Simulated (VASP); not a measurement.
The system is Li3Ge4N.

```
Li Ge N
1.0
     3.85000    0.00000    0.00000
    -1.92500    3.33420    0.00000
     0.00000    0.00000    9.80000
Li Ge N
3 4 1
Direct
  0.00000 0.00000 0.19500
  0.33333 0.66667 0.00000
  0.66667 0.33333 0.00000
  0.00000 0.00000 0.77000
  0.33333 0.66667 0.33000
  0.66667 0.33333 0.41000
  0.66667 0.33333 0.66000
  0.00000 0.00000 0.00000
```

| Property | Result |
| --- | --- |
| Program | VASP 6.6.1 |
| Task | relaxation of cell and atoms |
| Functional | PBE |
| Potentials or basis | VASP PAW PBE potentials, release 64 (Li_sv, Ge_d, N) |
| Cutoff | 600 eV |
| k mesh | 5 × 5 × 2 |
| Occupations | gaussian, width 0.2 eV |
| Spin | no spin polarisation |

At the start: pressure 3.5 GPa; volume 15.72 Å³/atom.

Task: Where does the relaxation end?

Result: Over 27 steps the energy falls by 123.6 meV/atom and the volume is 16.62 Å³/atom (+5.7 %); space group P3m1 (No. 156, to 0.1 Å) before and after.

The path:
```
step  energy change (eV)  largest force (eV/Å)  pressure (GPa)  volume (Å³)
   1              0.0000                2.0137            3.48       125.80
   2             -0.6041                1.4057           -0.58       132.05
   3             -0.7591                1.3113           -2.47       137.75
   4             -0.7620                1.3266           -2.30       136.92
   5             -0.8691                0.8229           -0.36       132.99
   6             -0.8691                0.8060           -0.38       133.04
   7             -0.8937                0.5471           -0.03       131.27
   8             -0.8974                0.2701           -0.17       131.75
   9             -0.9064                0.1473            0.14       131.09
  10             -0.9079                0.1346            0.35       130.68
  11             -0.9137                0.1390            0.18       131.17
  12             -0.9176                0.2681           -0.08       132.01
  13             -0.9218                0.1877           -0.21       132.25
  14             -0.9248                0.2041           -0.39       132.62
  15             -0.9285                0.2085           -0.34       132.54
  16             -0.9392                0.2178           -0.15       132.32
  17             -0.9571                0.2152            0.21       131.86
  18             -0.9650                0.3306            1.01       130.96
  19             -0.9680                0.2614            0.67       131.33
  20             -0.9774                0.2304            0.43       131.91
  21             -0.9814                0.1995            0.20       132.52
  22             -0.9814                0.1961            0.21       132.58
  23             -0.9842                0.1559           -0.02       132.92
  24             -0.9849                0.2132           -0.37       133.43
  25             -0.9851                0.1707           -0.28       133.27
  26             -0.9872                0.0976           -0.24       133.17
  27             -0.9889                0.0796           -0.16       132.95
```

Final structure:
```yaml
crystal:
  lattice:
    - [3.96903, 0.00000, 0.00000]
    - [-1.98451, 3.43728, 0.00000]
    - [0.00000, 0.00000, 9.74542]
  atoms:
    - { symbol: Li, position: [0.00000, 0.00000, 0.17583] }
    - { symbol: Li, position: [0.33333, 0.66667, 0.03165] }
    - { symbol: Li, position: [0.66667, 0.33333, 0.95713] }
    - { symbol: Ge, position: [0.00000, 0.00000, 0.78294] }
    - { symbol: Ge, position: [0.33333, 0.66667, 0.32687] }
    - { symbol: Ge, position: [0.66667, 0.33333, 0.42777] }
    - { symbol: Ge, position: [0.66667, 0.33333, 0.68324] }
    - { symbol: N, position: [0.00000, 0.00000, 0.97957] }
```

Caveat: the cutoff is under 1.25 times the usual one of these potentials, so pressure, stress and relaxed cells hold a basis-set (Pulay) error; the relaxation stopped at a loose force limit of 0.08 eV/Å, so its end isn't a converged minimum.

Time and hardware: the PBE cell relaxation behind this (8 atoms in its input) needed 29 min of wall time on one MPI rank of Intel Xeon Platinum 8259CL (Skylake/Cascade Lake). The command was `mpirun -np 1 vasp_std > vasp.out`. The host was shared with other jobs.
